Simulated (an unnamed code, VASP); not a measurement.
Ta: VASP beside the unnamed code

INCAR

```
PREC = Accurate ; ENCUT = 400
EDIFF = 1E-6 ; ISMEAR = 0
SIGMA = 0.1 ; LREAL = False
LASPH = True ; NELM = 120
ALGO = Normal ; ISIF = 2
LWAVE = False ; LCHARG = False
LDIPOL = True ; IDIPOL = 3
DIPOL = 0.5 0.5 0.312 ; NBANDS = 78
GGA_COMPAT = False ; NELMDL = -8
```

KPOINTS

```
Automatic mesh
0
Gamma
  5 5 1
```

File POSCAR:

```
Ta
1.0
    5.6341016690      0.0000000000      0.0000000000
   -1.8780338897      5.3118819947      0.0000000000
    0.0000000000      0.0000000000     19.9444203651
Ta
12
Direct
    0.2500000000      0.2500000000      0.2005573452
    0.2500000000      0.7500000000      0.2005573452
    0.7500000000      0.2500000000      0.2005573452
    0.7500000000      0.7500000000      0.2005573452
    0.0000000000      0.0000000000      0.3119800438
    0.0000000000      0.5000000000      0.3119800438
    0.5000000000      0.0000000000      0.3119800438
    0.5000000000      0.5000000000      0.3119800438
    0.2500000000      0.2500000000      0.4233976325
    0.2500000000      0.7500000000      0.4233976325
    0.7500000000      0.2500000000      0.4233976325
    0.7500000000      0.7500000000      0.4233976325
```

Input for the unnamed code:

```yaml
crystal:
  lattice:
    - [5.634101669, 0.0, 0.0]
    - [-1.8780338897, 5.3118819947, 0.0]
    - [0.0, 0.0, 19.9444203651]
  atoms:
    - { symbol: Ta, position: [0.25, 0.25, 0.2005573452] }
    - { symbol: Ta, position: [0.25, 0.75, 0.2005573452] }
    - { symbol: Ta, position: [0.75, 0.25, 0.2005573452] }
    - { symbol: Ta, position: [0.75, 0.75, 0.2005573452] }
    - { symbol: Ta, position: [0.0, 0.0, 0.3119800438] }
    - { symbol: Ta, position: [0.0, 0.5, 0.3119800438] }
    - { symbol: Ta, position: [0.5, 0.0, 0.3119800438] }
    - { symbol: Ta, position: [0.5, 0.5, 0.3119800438] }
    - { symbol: Ta, position: [0.25, 0.25, 0.4233976325] }
    - { symbol: Ta, position: [0.25, 0.75, 0.4233976325] }
    - { symbol: Ta, position: [0.75, 0.25, 0.4233976325] }
    - { symbol: Ta, position: [0.75, 0.75, 0.4233976325] }
basis:
  ecutwfc: 420
kpoints:
  mp_grid: { grid: [5, 5, 1] }
hamiltonian:
  xc: lda
  pseudopotentials: { kind: paw, paw: { folder: soft_1 } }
scf:
  occupations: { method: gaussian, width: 0.1 }
output:
  forces: true
  eigenvalues: true
efield:
  axis: 3
  dipole_correction: true
  ramp_width: 0.04
```

Alike in both runs: task single point; functional LDA; k mesh 5 × 5 × 1; occupations gaussian, width 0.1 eV; no spin polarisation.

|  | VASP | unnamed code |
| --- | --- | --- |
| version | VASP 6.6.1 | unnamed code |
| potentials or method | VASP PAW LDA potentials, release 64 (Ta_pv) | scalar-relativistic, plane waves, PAW |
| plane-wave cutoff (eV) | 400 | 420 |
| valence electrons in the cell | 132 | 156 |

|  | VASP | unnamed code | unnamed code less VASP |
| --- | --- | --- | --- |
| gap on the k mesh at the Fermi level (eV) | none | none | - |
| rms of the force components (eV/Å) | 0.037 | 0.015 | -0.0217 |

The unnamed code warns that its potentials were made for another functional, while VASP's fit it. LDA's correlation is that of Perdew and Zunger in VASP and of Perdew and Wang (1992) in the unnamed code. Atom by atom the forces differ by 0.022 eV/Å (rms over components). A gap of «none» marks a metal or a gap that the smearing closes. VASP's potentials hold 132 valence electrons a cell and the unnamed code's 156, so a difference there can come from the potentials and not from the codes.

Neither program's run includes spin-orbit coupling.

Run times:

- unnamed code: 23 s of wall time on 4 threads of an Arm Neoverse N1, started by `dft run input.yaml --threads 4 --pin off --max-ram 12288MiB --backend cpu --events-out ev --progress --plain --runs-dir out`.

Each run was timed once on a host shared with other jobs, which can slow it. A run may also have computed things that aren't shown. The unnamed code was a development build. These times show the scale of the cost.
